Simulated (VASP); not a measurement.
Pt, 3 atoms in the cell. It takes space group Fm-3m (No. 225, cubic). The conventional cell has a = 3.924 Å, b = 3.924 Å, c = 3.924 Å, α = 90.00°, β = 90.00°, γ = 90.00°. Pt (site symmetry m-3m) has 12 Pt at 2.77 Å within 3.7 Å. 

| Property | Result |
| --- | --- |
| Program | VASP 6.6.1 |
| Task | relaxation of cell and atoms |
| Functional | PBE |
| Potentials or basis | VASP PAW PBE potentials, release 64 (Pt) |
| Cutoff | 600 eV |
| k mesh | 18 × 18 × 8 |
| Occupations | methfessel-paxton, width 0.1 eV |
| Spin | no spin polarisation |
| Dipole correction | no |
| Further INCAR settings | ALGO = Fast; EDIFF = 1e-06; IBRION = 2; EDIFFG = -0.01; NSW = 80; ISIF = 3 |

Potentials or basis: VASP PAW PBE potentials, release 64 (Pt).

The run is started by

```console
$ cat potpaw_PBE.64/Pt/POTCAR > POTCAR
$ mpirun -np 1 vasp_std > vasp.out
```

Hardware: 1 thread of AMD EPYC 9R45 96-Core Processor (Zen 5) (shared host).

Problem. How long does it take, and how much memory?

Solution. Run time: 5.8 min on 1 thread of AMD EPYC 9R45 96-Core Processor (Zen 5), on a shared host, peak memory 0.33 GiB. Counts: scf iterations 40, k points 266, ion steps 4.
